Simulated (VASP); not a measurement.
Input of a VASP 6.6.1 run:

File INCAR:

```
ALGO = Normal
EDIFF = 1E-8
ENCUT = 520
GGA = PS
ISIF = 2
ISMEAR = -1
LASPH = True
LCHARG = False
LEFG = True
LREAL = False
LWAVE = False
NBANDS = 16
NELM = 60
PREC = Accurate
SIGMA = 0.02
```

KPOINTS

```
k-points
0
Gamma
  11 11 4
```

File POSCAR:

```
BN
1.0
    2.5039917043     -0.0125199585     -0.0125199585
   -1.2628384543      2.1747804061     -0.0045826229
   -0.0333060000     -0.0333060000      6.6612000000
B N
2 2
Direct
    0.3333333333      0.6666666667      0.2500000000
    0.6666666667      0.3333333333      0.7500000000
    0.3333333333      0.6666666667      0.7500000000
    0.6666666667      0.3333333333      0.2500000000
```

Potentials or basis: VASP PAW PBE potentials, release 64 (B, N).

Launch:

```bash
$ cat potpaw_PBE.64/B/POTCAR potpaw_PBE.64/N/POTCAR > POTCAR
$ mpirun -np 1 vasp_std > vasp.out
```

Problem. Predict the pressure.

Solution. 0.8 GPa.

Problem. Predict the largest force.

Solution. 0.132 eV/Å.

Problem. Estimate the band gap on the k mesh.

Solution. 4.19 eV (least direct gap 4.59 eV).

Electric field gradients, principal values (V/Å²):
| atom | least | middle | greatest (by size) |
| --- | --- | --- | --- |
| 1 B | -16.900 | -17.761 | 34.661 |
| 2 B | -16.900 | -17.761 | 34.661 |
| 3 N | -0.248 | -3.916 | 4.164 |
| 4 N | -0.248 | -3.916 | 4.164 |

Caveat: the cell differs from its parent crystal (equal xy, yz and zx shear strains of -1 %); without QUAD_EFG the Cq values of the log hold for a quadrupole moment of 1 mb, not for the nuclei; the PAW data sets were made with another functional, which shifts forces and pressure a little. A k mesh can miss the band edges.

Time and hardware: the VASP run behind this (4 atoms in its input) took 77 s (wall time) on one MPI rank of Intel Xeon Platinum 8488C (Sapphire Rapids). The host was shared with other jobs.
